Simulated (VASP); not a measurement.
# Al in VASP: single point with PBEsol

Aim: the single point of Al with PBEsol.

All numbers are computed with VASP 6.6.1; they aren't measurements. Logs are shortened: lines on timing, memory, paths and dates and some standing lists are left out, and cuts for length are marked.

### 1 The cell of the first run

The cell holds a slab with vacuum, 7 atoms: a = 2.839 Å, b = 2.839 Å, c = 28.043 Å, α = 90.00°, β = 90.00°, γ = 90.00°.

### 2 Single point, PBEsol

INCAR

```
PREC = Accurate ; ENCUT = 400
EDIFF = 1E-6 ; ISMEAR = 1
SIGMA = 0.1 ; LREAL = F
LASPH = T ; NELM = 120
ALGO = Normal ; ISIF = 2
LWAVE = F ; LCHARG = F
LDIPOL = T ; IDIPOL = 3
DIPOL = 0.5 0.5 0.500 ; GGA = PS
NBANDS = 20 ; GGA_COMPAT = F
NELMDL = -8
```

KPOINTS

```
regular mesh
0
Gamma
  12 12 1
```

POSCAR

```
Al
1.0
    2.8386469140      0.0000000000      0.0000000000
    0.0000000000      2.8386469140      0.0000000000
    0.0000000000      0.0000000000     28.0433588940
Al
7
Direct
    0.0000000000      0.0000000000      0.2852725321
    0.5000000000      0.5000000000      0.3568483547
    0.0000000000      0.0000000000      0.4284241774
    0.5000000000      0.5000000000      0.5000000000
    0.0000000000      0.0000000000      0.5715758226
    0.5000000000      0.5000000000      0.6431516453
    0.0000000000      0.0000000000      0.7147274679
```

Potentials or basis: VASP PAW PBE potentials, release 64 (Al).

Started as:

```bash
> cat potpaw_PBE.64/Al/POTCAR > POTCAR
> mpirun -np 1 vasp_std > vasp.out
```

OUTCAR:

```text
PREC = Accurate
   ENCUT = 400
   EDIFF = 1E-6
   ISMEAR = 1
   LREAL = F
   LASPH = T
   NELM = 120
   ISIF = 2
   GGA = PS
   NELMDL = -8

 ion  position               nearest neighbor table
   1  0.000  0.000  0.285-   2 2.84   2 2.84   2 2.84   2 2.84
   2  0.500  0.500  0.357-   1 2.84   1 2.84   1 2.84   1 2.84   3 2.84   3 2.84   3 2.84   3 2.84

   3  0.000  0.000  0.428-   4 2.84   4 2.84   4 2.84   4 2.84   2 2.84   2 2.84   2 2.84   2 2.84

   4  0.500  0.500  0.500-   3 2.84   5 2.84   3 2.84   5 2.84   3 2.84   5 2.84   3 2.84   5 2.84

   5  0.000  0.000  0.572-   4 2.84   4 2.84   4 2.84   4 2.84   6 2.84   6 2.84   6 2.84   6 2.84

   6  0.500  0.500  0.643-   7 2.84   7 2.84   7 2.84   7 2.84   5 2.84   5 2.84   5 2.84   5 2.84

   7  0.000  0.000  0.715-   6 2.84   6 2.84   6 2.84   6 2.84

  LATTYP: Found a simple tetragonal cell.
 ALAT       =     2.8386469140
 C/A-ratio  =     9.8791289454

  Lattice vectors:

 A1 = (   2.8386469140,   0.0000000000,   0.0000000000)
 A2 = (   0.0000000000,   2.8386469140,   0.0000000000)
 A3 = (   0.0000000000,   0.0000000000,  28.0433588940)

Analysis of symmetry for initial positions (statically):
=====================================================================
 Subroutine PRICEL returns:
 Original cell was already a primitive cell.

 Routine SETGRP: Setting up the symmetry group for a
 simple tetragonal supercell.

 Subroutine GETGRP returns: Found 16 space group operations
 (whereof 16 operations were pure point group operations)
 out of a pool of 16 trial point group operations.

The static configuration has the point symmetry D_4h.

Analysis of symmetry for dynamics (positions and initial velocities):
=====================================================================
 Subroutine PRICEL returns:
 Original cell was already a primitive cell.

 Routine SETGRP: Setting up the symmetry group for a
 simple tetragonal supercell.

 Subroutine GETGRP returns: Found 16 space group operations
 (whereof 16 operations were pure point group operations)
 out of a pool of 16 trial point group operations.

The dynamic configuration has the point symmetry D_4h.

 Subroutine INISYM returns: Found 16 space group operations
 (whereof 16 operations are pure point group operations),
 and found     1 'primitive' translations

----------------------------------------------------------------------------------------

                                     Primitive cell

  volume of cell :     225.9710

  direct lattice vectors                    reciprocal lattice vectors
     2.838646914  0.000000000  0.000000000     0.352280516  0.000000000  0.000000000
     0.000000000  2.838646914  0.000000000     0.000000000  0.352280516  0.000000000
     0.000000000  0.000000000 28.043358894     0.000000000  0.000000000  0.035659067

  length of vectors
     2.838646914  2.838646914 28.043358894     0.352280516  0.352280516  0.035659067

  position of ions in fractional coordinates (direct lattice)
     0.000000000  0.000000000  0.285272532
     0.500000000  0.500000000  0.356848355
     0.000000000  0.000000000  0.428424177
     0.500000000  0.500000000  0.500000000
     0.000000000  0.000000000  0.571575823
     0.500000000  0.500000000  0.643151645
     0.000000000  0.000000000  0.714727468

  ion indices of the primitive-cell ions
   primitive index   ion index
                 1           1
                 2           2
                 3           3
                 4           4
                 5           5
                 6           6
                 7           7

----------------------------------------------------------------------------------------

 KPOINTS: regular mesh

Automatic generation of k-mesh.
 Grid dimensions read from file:
 generate k-points for:   12   12    1

 Generating k-lattice:

  Cartesian coordinates                     Fractional coordinates (reciprocal lattice)
     0.029356710  0.000000000  0.000000000     0.083333333  0.000000000  0.000000000
     0.000000000  0.029356710  0.000000000     0.000000000  0.083333333  0.000000000
     0.000000000  0.000000000  0.035659067     0.000000000  0.000000000  1.000000000

  Length of vectors
     0.029356710  0.029356710  0.035659067

  Shift w.r.t. Gamma in fractional coordinates (k-lattice)
     0.000000000  0.000000000  0.000000000

 Subroutine IBZKPT returns following result:
 ===========================================

 Found     28 irreducible k-points:

 Following reciprocal coordinates:
            Coordinates               Weight
  0.000000  0.000000  0.000000      1.000000
  0.083333  0.000000  0.000000      4.000000
  0.166667  0.000000  0.000000      4.000000
  0.250000  0.000000  0.000000      4.000000
  0.333333  0.000000  0.000000      4.000000
  0.416667  0.000000  0.000000      4.000000
[... 16 lines left out ...]
  0.333333  0.333333  0.000000      4.000000
  0.416667  0.333333  0.000000      8.000000
 [... further k-points ...]
   k-points           NKPTS =     28   k-points in BZ     NKDIM =     28   number of bands    NBANDS=     20
   number of dos      NEDOS =    301   number of ions     NIONS =      7
   total plane-waves  NPLWV =  76800
   dimension x,y,z NGX =    20 NGY =   20 NGZ =  192
   dimension x,y,z NGXF=    40 NGYF=   40 NGZF=  384
   ions per type =               7
   NGX,Y,Z   is equivalent  to a cutoff of  11.71, 11.71, 11.38 a.u.
   NGXF,Y,Z  is equivalent  to a cutoff of  23.43, 23.43, 22.76 a.u.
 SYSTEM =  unknown system
   PREC   = accura    normal or accurate (medium, high low for compatibility)
   ISTART =      0    job   : 0-new  1-cont  2-samecut
   ICHARG =      2    charge: 1-file 2-atom 10-const
   ISPIN  =      1    spin polarized calculation?
   LNONCOLLINEAR =      F non collinear calculations
   LSORBIT =      F    spin-orbit coupling
   LASPH  =      T    aspherical Exc in radial PAW
   ENCUT  =  400.0 eV  29.40 Ry    5.42 a.u.   4.63  4.63 45.73*2*pi/ulx,y,z
   NELM   =    120;   NELMIN=  2; NELMDL= -8     # of ELM steps
   EDIFF  = 0.1E-05   stopping-criterion for ELM
   LREAL  =      F    real-space projection
   EDIFFG = 0.1E-04   stopping-criterion for IOM
   NSW    =      0    number of steps for IOM
   IBRION =     -1    ionic relax: 0-MD 1-quasi-New 2-CG
   NFREE  =      0    steps in history (QN), initial steepest desc. (CG)
   ISIF   =      2    stress and relaxation
   ISYM   =      2    0-nonsym 1-usesym 2-fastsym
   POTIM  = 0.5000    time-step for ionic-motion
   TEBEG  =    0.0;   TEEND  =   0.0 temperature during run
   PSTRESS=    0.0 pullay stress
   NELECT =      21.0000    total number of electrons
   NUPDOWN=      -1.0000    fix difference up-down
   EMIN   =  10.00;   EMAX   =-10.00  energy-range for DOS
   EFERMI =   0.00;   METHOD = LEGACY
   ISMEAR =     1;   SIGMA  =   0.10  broadening in eV -4-tet -1-fermi 0-gaus
   EFERMI_NEDOS =   21; number of points for ismear=-14 and -15
   IALGO  =     38    algorithm
   IMIX   =      4    mixing-type and parameters
     AMIX     =   0.40;   BMIX     =  1.00
     AMIX_MAG =   1.60;   BMIX_MAG =  1.00
  volume/ion in A,a.u.               =      32.28       217.85
  Fermi-wavevector in a.u.,A,eV,Ry     =   0.741533  1.401294  7.481447  0.549871
  Thomas-Fermi vector in A             =   1.836196
   LORBIT       =      0    0 simple, 1 ext, 2 COOP (PROOUT), +10 PAW based schemes
   GGA     = PS    functional components
   LHFCALC =     F    Hartree Fock is set to
   AEXX    =    0.0000 exact exchange contribution
   IVDW    =     0    specifies the selected vdW correction
   LEPSILON=     F    determine dielectric tensor
   LRPA    =     F    only Hartree local field effects (RPA)
 non-spin polarized calculation
 Methfessel and Paxton  Order N= 1 SIGMA  =   0.10
  energy-cutoff  :      400.00
  volume of cell :      225.97
 maximum number of plane-waves:      4183
 NGX is ok and might be reduce to    20

 dipolmoment           0.000000      0.000000      0.000000 electrons x Angstroem

 number of electron      21.0000001 magnetization

 dipolmoment           0.000000      0.000000     -0.000000 electrons x Angstroem

 Free energy of the ion-electron system (eV)
  ---------------------------------------------------
  ext. energy  EPLUGINS =         0.00000000
  ---------------------------------------------------
  free energy    TOTEN  =       -27.57214743 eV

  energy without entropy =      -27.56927165  energy(sigma->0) =      -27.57118884

 E-fermi :   2.0097     XC(G=0):  -5.8668

 val. band max:        2.0037221316   @ k =   0.5000   0.2500   0.0000
 cond. band min:       2.0250576257   @ k =   0.4167   0.3333   0.0000
 fundamental gap:      0.0213354941
 Fermi energy:         2.0096545470

 k-point     1 :       0.0000    0.0000    0.0000
  band No.  band energies     occupation
      1      -9.1207      2.00000
      2      -8.6076      2.00000
      3      -7.7993      2.00000
      4      -6.6468      2.00000
      5      -5.2341      2.00000
      6      -3.5671      2.00000
[... 12 lines left out ...]
     19       8.2461      0.00000
     20       8.2461      0.00000

 k-point     2 :       0.0833    0.0000    0.0000
  band No.  band energies     occupation
      1      -8.9933      2.00000
      2      -8.4807      2.00000
      3      -7.6731      2.00000
      4      -6.5214      2.00000
      5      -5.1097      2.00000
      6      -3.4439      2.00000
[... 12 lines left out ...]
     19       8.2552      0.00000
     20       8.3548      0.00000
[... 465 lines left out ...]
      3      -3.8184      2.00000
      4      -2.6943      2.00000
      5      -1.3167      2.00000
      6       0.0975      2.00000
[... 12 lines left out ...]
     19       5.3014      0.00000
     20       6.1885      0.00000

 k-point    24 :       0.4167    0.3333    0.0000
  band No.  band energies     occupation
      1      -4.0011      2.00000
      2      -3.5052      2.00000
      3      -2.7251      2.00000
      4      -1.6126      2.00000
      5      -1.1673      2.00000
      6      -0.6772      2.00000
[... 12 lines left out ...]
     19       4.7862      0.00000
     20       5.3414      0.00000

 [... further k-points ...]

------------------------ aborting loop because EDIFF is reached ----------------------------------------

 vacuum level on the upper side and lower side of the slab       (xc-potential included)        -0.131        -0.131

  FORCE on cell =-STRESS in cart. coord.  units (eV):
  Direction    XX          YY          ZZ          XY          YZ          ZX
  --------------------------------------------------------------------------------------
  -------------------------------------------------------------------------------------
  Total       -1.7171617     -1.7171617      0.5745811      0.0000000      0.0000000      0.0000000
  in kB      -12.1750008    -12.1750008      4.0738888      0.0000000      0.0000000      0.0000000
  external PRESSURE =      -6.7587043 kB  Pullay stress =       0.0000000 kB

 VOLUME and BASIS-vectors are now :
 -----------------------------------------------------------------------------
  energy-cutoff  :      400.00
  volume of cell :      225.97
      direct lattice vectors                 reciprocal lattice vectors
     2.838646914  0.000000000  0.000000000     0.352280516  0.000000000  0.000000000
     0.000000000  2.838646914  0.000000000     0.000000000  0.352280516  0.000000000
     0.000000000  0.000000000 28.043358894     0.000000000  0.000000000  0.035659067

 POSITION                                       TOTAL-FORCE (eV/Angst)
 -----------------------------------------------------------------------------------
      0.00000      0.00000      8.00000         0.000000     -0.000000     -0.140328
      1.41932      1.41932     10.00723         0.000000     -0.000000      0.156693
      0.00000      0.00000     12.01445         0.000000     -0.000000     -0.039134
      1.41932      1.41932     14.02168        -0.000000     -0.000000     -0.000000
      0.00000      0.00000     16.02891        -0.000000      0.000000      0.039134
      1.41932      1.41932     18.03613        -0.000000      0.000000     -0.156693
      0.00000      0.00000     20.04336        -0.000000     -0.000000      0.140328
 -----------------------------------------------------------------------------------
    total drift:                                0.000000     -0.000000      0.000000

  FREE ENERGIE OF THE ION-ELECTRON SYSTEM (eV)
  ---------------------------------------------------
  free  energy   TOTEN  =       -27.5721474305 eV

  energy  without entropy=      -27.5692716452  energy(sigma->0) =      -27.57118884

 vacuum level on the upper side and lower side of the slab         6.214         6.214
```

It took 2.9 min on 1 thread of Intel Xeon 8481C, shared host; peak memory 0.27 GiB.

Results:

```
Free energy            : -27.5721 eV
Largest force          : 0.157 eV/Å
Band gap on the k mesh : zero (an odd number of electrons rules out a gap without spin polarisation)
```

Forces in eV/Å, atoms in the order of the input:
```
Al   0.000  0.000 -0.140
Al   0.000  0.000  0.157
Al   0.000  0.000 -0.039
Al   0.000  0.000  0.000
Al   0.000  0.000  0.039
Al   0.000  0.000 -0.157
Al   0.000  0.000  0.140
```

Caveat: the PAW data sets were made with another functional, which shifts forces and pressure a little.

The gap in the log of VASP goes by the Fermi energy; the results here count the filled bands.